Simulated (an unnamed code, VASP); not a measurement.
One calculation of SnH2, two programs

Contents of POSCAR:

```
SnH2
1.0
    0.0000000000      2.6442434342      2.6442434342
    2.6442434342      0.0000000000      2.6442434342
    2.6442434342      2.6442434342      0.0000000000
Sn H
1 2
Direct
    0.0000000000      0.0000000000      0.0000000000
    0.2500000000      0.2500000000      0.2500000000
    0.7500000000      0.7500000000      0.7500000000
```

Contents of INCAR.step1:

```
ALGO = Normal
EDIFF = 1E-4
ENCUT = 520
GGA = PE
ISMEAR = -1
LASPH = True
LCHARG = False
LREAL = False
LWAVE = True
NBANDS = 15
NELM = 80
PREC = Accurate
SIGMA = 0.03
```

The input INCAR.step2:

```
ALGO = Normal
BPARAM = 11.95
CPARAM = 0.0093
EDIFF = 1E-6
ENCUT = 520
ISIF = 2
ISMEAR = -1
ISTART = 1
IVDW_NL = 2
LASPH = True
LCHARG = False
LMIXTAU = True
LREAL = False
LUSE_VDW = True
LWAVE = False
METAGGA = R2SCAN
NBANDS = 15
NELM = 80
PREC = Accurate
SIGMA = 0.03
```

KPOINTS

```
k-points
0
Gamma
  10 10 10
```

Input for the unnamed code:

```yaml
crystal:
  lattice:
    - [0.0, 2.6442434342, 2.6442434342]
    - [2.6442434342, 0.0, 2.6442434342]
    - [2.6442434342, 2.6442434342, 0.0]
  atoms:
    - { symbol: Sn, position: [0.0, 0.0, 0.0] }
    - { symbol: H, position: [0.25, 0.25, 0.25] }
    - { symbol: H, position: [0.75, 0.75, 0.75] }
kpoints:
  mp_grid: { grid: [10, 10, 10] }
  band_path:
    path:
      - [0.0, 0.0, 0.0]
      - [0.5, 0.0, 0.5]
      - [0.625, 0.25, 0.625]
      - [0.375, 0.375, 0.75]
      - [0.5, 0.5, 0.5]
      - [0.5, 0.25, 0.75]
    npoints: 1
hamiltonian:
  xc: r2scan
  dispersion: rvv10
scf:
  occupations: { method: fermi_dirac, width: 0.03 }
  n_extra_bands: 4
output:
  forces: true
  stress: true
  eigenvalues: true
```

Alike in both runs: task single point; functional r2SCAN; dispersion rVV10; k mesh 10 × 10 × 10; occupations fermi-dirac, width 0.03 eV; no spin polarisation.

|  | VASP | unnamed code |
| --- | --- | --- |
| version | VASP 6.6.1 | unnamed code |
| potentials or method | VASP PAW PBE potentials, release 64 (Sn_d, H) | plane waves, PAW |
| plane-wave cutoff (eV) | 520 | 500 |
| valence electrons in the cell | 16 | 16 |

```tsv
	VASP	unnamed code	unnamed code less VASP
pressure (GPa)	0.4	0.4	+0.02
```

VASP's potentials were made for PBE, not for r2SCAN.

Time and hardware:

- unnamed code: 4 s of wall time on 2 threads of an Intel Xeon Platinum 8488C (Sapphire Rapids), started by `dft run input.yaml --threads 2 --pin off --max-ram 2211MiB --backend cpu --events-out ev --progress --plain --runs-dir out`.

Each time is that of a single run on a host shared with other jobs, which can slow it. A run may also have computed things that aren't shown. The unnamed code was a development build.
